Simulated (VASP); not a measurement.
# Pt (Fm-3m) in VASP: notebook

Aim: see how the results for Pt move with the level of theory and the settings. Levels: LDA, PBEsol. Tasks: relaxation of cell and atoms.

Program: VASP 6.6.1. These are calculated values, not measurements. Logs are shortened: lines on timing, memory, paths and dates and some standing lists are left out, and cuts for length are marked.

### 1 The cell of the first run

Symmetry: Fm-3m, No. 225, cubic system. The conventional cell has a = 3.923 Å, b = 3.923 Å, c = 3.923 Å, α = 90.00°, β = 90.00°, γ = 90.00°. Within 3.7 Å of Pt (site symmetry m-3m) lie 12 Pt at 2.77 Å.

### 2 Relaxation of cell and atoms, LDA

INCAR reads:

```
SYSTEM = Pt
PREC     = Accurate       ! precision mode
ENCUT    = 500            ! plane-wave cutoff, eV
EDIFF    = 1E-7           ! SCF threshold, eV
ISMEAR   = -1             ! smearing method
SIGMA    = 0.05           ! smearing width, eV
LREAL    = .False.        ! projectors in reciprocal space
LASPH    = .True.         ! aspherical terms in the spheres
NELM     = 120            ! most SCF steps
ALGO     = Normal         ! electronic algorithm
ISIF     = 3              ! what is computed and relaxed
LWAVE    = .False.        ! write WAVECAR
LCHARG   = .False.        ! write CHGCAR
GGA      = CA             ! functional
IBRION   = 2              ! ionic algorithm
NSW      = 80             ! ionic steps
EDIFFG   = -0.01          ! ionic threshold
GGA_COMPAT= .False.      
NELMIN   = 4
```

KPOINTS reads:

```
regular mesh
0
Gamma
  17 17 17
  0 0 0
```

POSCAR reads:

```
Pt
1.0
    0.0000000000      1.9615500000      1.9615500000
    1.9615500000      0.0000000000      1.9615500000
    1.9615500000      1.9615500000      0.0000000000
Pt
1
Direct
    0.0000000000      0.0000000000      0.0000000000
```

Potentials or basis: VASP PAW LDA potentials, release 64 (Pt).

Started as:

```
cat potpaw_LDA.64/Pt/POTCAR > POTCAR
mpirun -np 1 vasp_std > vasp.out
```

OUTCAR:

```text
SYSTEM = Pt
   PREC = Accurate
   ENCUT = 500
   EDIFF = 1E-7
   ISMEAR = -1
   LREAL = .False.
   LASPH = .True.
   NELM = 120
   ISIF = 3
   GGA = CA
   IBRION = 2
   NSW = 80
   EDIFFG = -0.01
   NELMIN = 4

 ion  position               nearest neighbor table
   1  0.000  0.000  0.000-

  LATTYP: Found a face centered cubic cell.
 ALAT       =     3.9231000000

  Lattice vectors:

 A1 = (   0.0000000000,   1.9615500000,   1.9615500000)
 A2 = (   1.9615500000,   0.0000000000,   1.9615500000)
 A3 = (   1.9615500000,   1.9615500000,   0.0000000000)

Analysis of symmetry for initial positions (statically):
=====================================================================
 Subroutine PRICEL returns:
 Original cell was already a primitive cell.

 Routine SETGRP: Setting up the symmetry group for a
 face centered cubic supercell.

 Subroutine GETGRP returns: Found 48 space group operations
 (whereof 48 operations were pure point group operations)
 out of a pool of 48 trial point group operations.

The static configuration has the point symmetry O_h .

Analysis of symmetry for dynamics (positions and initial velocities):
=====================================================================
 Subroutine PRICEL returns:
 Original cell was already a primitive cell.

 Routine SETGRP: Setting up the symmetry group for a
 face centered cubic supercell.

 Subroutine GETGRP returns: Found 48 space group operations
 (whereof 48 operations were pure point group operations)
 out of a pool of 48 trial point group operations.

The dynamic configuration has the point symmetry O_h .

 Subroutine INISYM returns: Found 48 space group operations
 (whereof 48 operations are pure point group operations),
 and found     1 'primitive' translations

----------------------------------------------------------------------------------------

                                     Primitive cell

  volume of cell :      15.0948

  direct lattice vectors                    reciprocal lattice vectors
     0.000000000  1.961550000  1.961550000    -0.254900461  0.254900461  0.254900461
     1.961550000  0.000000000  1.961550000     0.254900461 -0.254900461  0.254900461
     1.961550000  1.961550000  0.000000000     0.254900461  0.254900461 -0.254900461

  length of vectors
     2.774050613  2.774050613  2.774050613     0.441500550  0.441500550  0.441500550

  position of ions in fractional coordinates (direct lattice)
     0.000000000  0.000000000  0.000000000

  ion indices of the primitive-cell ions
   primitive index   ion index
                 1           1

----------------------------------------------------------------------------------------

 KPOINTS: regular mesh

Automatic generation of k-mesh.
 Grid dimensions read from file:
 generate k-points for:   17   17   17

 Generating k-lattice:

  Cartesian coordinates                     Fractional coordinates (reciprocal lattice)
    -0.014994145  0.014994145  0.014994145     0.058823529  0.000000000  0.000000000
     0.014994145 -0.014994145  0.014994145     0.000000000  0.058823529  0.000000000
     0.014994145  0.014994145 -0.014994145     0.000000000  0.000000000  0.058823529

  Length of vectors
     0.025970621  0.025970621  0.025970621

  Shift w.r.t. Gamma in fractional coordinates (k-lattice)
     0.000000000  0.000000000  0.000000000

 Subroutine IBZKPT returns following result:
 ===========================================

 Found    165 irreducible k-points:

 Following reciprocal coordinates:
            Coordinates               Weight
  0.000000  0.000000  0.000000      1.000000
  0.058824  0.000000  0.000000      8.000000
  0.117647  0.000000  0.000000      8.000000
  0.176471  0.000000  0.000000      8.000000
  0.235294  0.000000  0.000000      8.000000
  0.294118  0.000000  0.000000      8.000000
[... 16 lines left out ...]
 -0.176471  0.058824  0.000000     24.000000
 -0.117647  0.058824  0.000000     24.000000
 [... further k-points ...]
   k-points           NKPTS =    165   k-points in BZ     NKDIM =    165   number of bands    NBANDS=      9
   number of dos      NEDOS =    301   number of ions     NIONS =      1
   total plane-waves  NPLWV =   8000
   dimension x,y,z NGX =    20 NGY =   20 NGZ =   20
   dimension x,y,z NGXF=    40 NGYF=   40 NGZF=   40
   ions per type =               1
   NGX,Y,Z   is equivalent  to a cutoff of  11.99, 11.99, 11.99 a.u.
   NGXF,Y,Z  is equivalent  to a cutoff of  23.97, 23.97, 23.97 a.u.
 SYSTEM =  Pt
   PREC   = accura    normal or accurate (medium, high low for compatibility)
   ISTART =      0    job   : 0-new  1-cont  2-samecut
   ICHARG =      2    charge: 1-file 2-atom 10-const
   ISPIN  =      1    spin polarized calculation?
   LNONCOLLINEAR =      F non collinear calculations
   LSORBIT =      F    spin-orbit coupling
   LASPH  =      T    aspherical Exc in radial PAW
   ENCUT  =  500.0 eV  36.75 Ry    6.06 a.u.   5.06  5.06  5.06*2*pi/ulx,y,z
   NELM   =    120;   NELMIN=  4; NELMDL= -5     # of ELM steps
   EDIFF  = 0.1E-06   stopping-criterion for ELM
   LREAL  =      F    real-space projection
   EDIFFG = -.1E-01   stopping-criterion for IOM
   NSW    =     80    number of steps for IOM
   IBRION =      2    ionic relax: 0-MD 1-quasi-New 2-CG
   NFREE  =      1    steps in history (QN), initial steepest desc. (CG)
   ISIF   =      3    stress and relaxation
   ISYM   =      2    0-nonsym 1-usesym 2-fastsym
   POTIM  = 0.5000    time-step for ionic-motion
   TEBEG  =    0.0;   TEEND  =   0.0 temperature during run
   PSTRESS=    0.0 pullay stress
   NELECT =      10.0000    total number of electrons
   NUPDOWN=      -1.0000    fix difference up-down
   EMIN   =  10.00;   EMAX   =-10.00  energy-range for DOS
   EFERMI =   0.00;   METHOD = LEGACY
   ISMEAR =    -1;   SIGMA  =   0.05  broadening in eV -4-tet -1-fermi 0-gaus
   EFERMI_NEDOS =   21; number of points for ismear=-14 and -15
   IALGO  =     38    algorithm
   IMIX   =      4    mixing-type and parameters
     AMIX     =   0.40;   BMIX     =  1.00
     AMIX_MAG =   1.60;   BMIX_MAG =  1.00
  volume/ion in A,a.u.               =      15.09       101.86
  Fermi-wavevector in a.u.,A,eV,Ry     =   1.427136  2.696897 27.711231  2.036718
  Thomas-Fermi vector in A             =   2.547338
   LORBIT       =      0    0 simple, 1 ext, 2 COOP (PROOUT), +10 PAW based schemes
   GGA     = CA    functional components
   LHFCALC =     F    Hartree Fock is set to
   AEXX    =    0.0000 exact exchange contribution
   IVDW    =     0    specifies the selected vdW correction
   LEPSILON=     F    determine dielectric tensor
   LRPA    =     F    only Hartree local field effects (RPA)
 conjugate gradient relaxation of ions
 non-spin polarized calculation
  energy-cutoff  :      500.00
  volume of cell :       15.09
 maximum number of plane-waves:       392
   NGX = 11   NGY = 11   NGZ = 11

--------------------------------------- Ionic step        1  -------------------------------------------

 number of electron      10.0000001 magnetization

 Free energy of the ion-electron system (eV)
  ---------------------------------------------------
  ext. energy  EPLUGINS =         0.00000000
  ---------------------------------------------------
  free energy    TOTEN  =        -7.51034084 eV

  energy without entropy =       -7.49551453  energy(sigma->0) =       -7.50292769

------------------------ aborting loop because EDIFF is reached ----------------------------------------

  FORCE on cell =-STRESS in cart. coord.  units (eV):
  Direction    XX          YY          ZZ          XY          YZ          ZX
  --------------------------------------------------------------------------------------
  -------------------------------------------------------------------------------------
  Total       -0.5451260     -0.5451260     -0.5451260     -0.0000000      0.0000000      0.0000000
  in kB      -57.8601223    -57.8601223    -57.8601223     -0.0000000      0.0000000      0.0000000
  external PRESSURE =     -57.8601223 kB  Pullay stress =       0.0000000 kB
[... 90 lines left out ...]
  energy  without entropy=       -7.5014532623  energy(sigma->0) =       -7.50864829

--------------------------------------- Ionic step        4  -------------------------------------------

 number of electron      10.0000000 magnetization

 Free energy of the ion-electron system (eV)
  ---------------------------------------------------
  ext. energy  EPLUGINS =         0.00000000
  ---------------------------------------------------
  free energy    TOTEN  =        -7.51584663 eV

  energy without entropy =       -7.50146667  energy(sigma->0) =       -7.50865665

 E-fermi :  11.5106     XC(G=0): -13.7977

 val. band max:       11.5061794793   @ k =   0.4118   0.3529   0.0000
 cond. band min:      11.5160826992   @ k =  -0.4706   0.0588   0.0000
 fundamental gap:      0.0099032199
 Fermi energy:        11.5106316224

 k-point     1 :       0.0000    0.0000    0.0000
  band No.  band energies     occupation
      1       1.0525      2.00000
      2       7.5771      2.00000
      3       7.5771      2.00000
      4       7.5771      2.00000
      5       9.8398      2.00000
      6       9.8398      2.00000
      7      26.0783      0.00000
      8      31.1085      0.00000
      9      31.1085      0.00000
[... 265 lines left out ...]
 k-point    24 :      -0.1176    0.0588    0.0000
  band No.  band energies     occupation
      1       1.9167      2.00000
      2       7.2003      2.00000
      3       7.8869      2.00000
      4       7.9196      2.00000
      5       9.4991      2.00000
      6       9.9184      2.00000
      7      27.3479      0.00000
      8      28.3183      0.00000
      9      31.5198      0.00000

 [... further k-points ...]

------------------------ aborting loop because EDIFF is reached ----------------------------------------

  FORCE on cell =-STRESS in cart. coord.  units (eV):
  Direction    XX          YY          ZZ          XY          YZ          ZX
  --------------------------------------------------------------------------------------
  -------------------------------------------------------------------------------------
  Total       -0.0015827     -0.0015827     -0.0015827      0.0000000      0.0000000      0.0000000
  in kB       -0.1713737     -0.1713737     -0.1713737      0.0000000      0.0000000      0.0000000
  external PRESSURE =      -0.1713737 kB  Pullay stress =       0.0000000 kB
[... 16 lines left out ...]
  FREE ENERGIE OF THE ION-ELECTRON SYSTEM (eV)
  ---------------------------------------------------
  free  energy   TOTEN  =        -7.5158466262 eV

  energy  without entropy=       -7.5014666738  energy(sigma->0) =       -7.50865665

 reached required accuracy - stopping structural energy minimisation
```

Run time: 33 s. Hardware: 1 thread of Intel Xeon (Emerald Rapids), shared host; peak memory 0.15 GiB.

Results:

* Free energy: -7.5158 eV
* Relaxed volume: 14.80 Å³/atom
* Relaxed cell: a = 2.756 Å, b = 2.756 Å, c = 2.756 Å, α = 60.00°, β = 60.00°, γ = 60.00°
* Space group after relaxing (to 0.1 Å): Fm-3m (No. 225)
* Energy gained by relaxing: 5.5 meV/atom
* Ionic steps: 4
* Pressure after relaxing: 0.0 GPa
* Band gap on the k mesh: zero (bands 5 and 6 overlap by 2.25 eV)

The path:
```tsv
step	energy change (eV)	largest force (eV/Å)	pressure (GPa)	volume (Å³)
1	0.0000	0.0000	-5.79	15.09
2	0.0489	0.0000	21.58	13.93
3	-0.0055	0.0000	-0.15	14.80
4	-0.0055	0.0000	-0.02	14.80
```

Final structure:
```
Pt
1.0
     0.00000    1.94856    1.94856
     1.94856    0.00000    1.94856
     1.94856    1.94856    0.00000
Pt
1
Direct
  0.00000 0.00000 0.00000
```

Levels at points of the mesh, in eV from the Fermi level:
| k point | band 1 | band 2 | band 3 | band 4 | band 5 | band 6 | band 7 | band 8 | band 9 |
| --- | --- | --- | --- | --- | --- | --- | --- | --- | --- |
| (0.00, 0.00, 0.00) | -10.46 | -3.93 | -3.93 | -3.93 | -1.67 | -1.67 | 14.57 | 19.60 | 19.60 |

Caveat: spin-orbit coupling is left out, which moves the levels of the heavy elements.

### 3 Relaxation of cell and atoms, PBEsol

INCAR reads:

```
ALGO = Normal
EDIFF = 1E-7
EDIFFG = -0.01
ENCUT = 500
GGA = PS
GGA_COMPAT = F
IBRION = 2
ISIF = 3
ISMEAR = -1
LASPH = T
LCHARG = F
LREAL = F
LWAVE = F
NELM = 120
NELMIN = 4
NSW = 80
PREC = Accurate
SIGMA = 0.05
```

KPOINTS reads:

```
k-points
0
Gamma
  17 17 17
```

POSCAR is that of step 2.

Potentials or basis: VASP PAW PBE potentials, release 64 (Pt).

Started as:

```
cat potpaw_PBE.64/Pt/POTCAR > POTCAR
mpirun -np 1 vasp_std > vasp.out
```

Run time: 36 s. Hardware: 1 thread of Intel Xeon (Emerald Rapids), shared host; peak memory 0.15 GiB.

Results (log left out):

```yaml
Free_energy: -6.9739 eV
Relaxed_volume: 15.02 Å³/atom
Relaxed_cell: a = 2.769 Å, b = 2.769 Å, c = 2.769 Å, α = 60.00°, β = 60.00°, γ = 60.00°
Space_group_after_relaxing_to_0.1_Å: Fm-3m (No. 225)
Energy_gained_by_relaxing: 0.4 meV/atom
Ionic_steps: 3
Pressure_after_relaxing: 0.0 GPa
Band_gap_on_the_k_mesh: zero (bands 5 and 6 overlap by 2.19 eV)
```

The path:
| step | energy change (eV) | largest force (eV/Å) | pressure (GPa) | volume (Å³) |
| --- | --- | --- | --- | --- |
| 1 | 0.0000 | 0.0000 | -1.48 | 15.09 |
| 2 | 0.0027 | 0.0000 | 4.52 | 14.79 |
| 3 | -0.0004 | 0.0000 | 0.00 | 15.02 |

Final structure:
```xyz
1
Lattice="0.0000 1.9581 1.9581 1.9581 0.0000 1.9581 1.9581 1.9581 0.0000" Properties=species:S:1:pos:R:3 pbc="T T T"
Pt    0.0000    0.0000    0.0000
```

Levels at points of the mesh, in eV from the Fermi level:
| k point | band 1 | band 2 | band 3 | band 4 | band 5 | band 6 | band 7 | band 8 | band 9 |
| --- | --- | --- | --- | --- | --- | --- | --- | --- | --- |
| (0.00, 0.00, 0.00) | -10.34 | -3.83 | -3.83 | -3.83 | -1.63 | -1.63 | 14.61 | 19.60 | 19.60 |

Caveat: the PAW data sets were made with another functional, which shifts forces and pressure a little; spin-orbit coupling is left out, which moves the levels of the heavy elements.
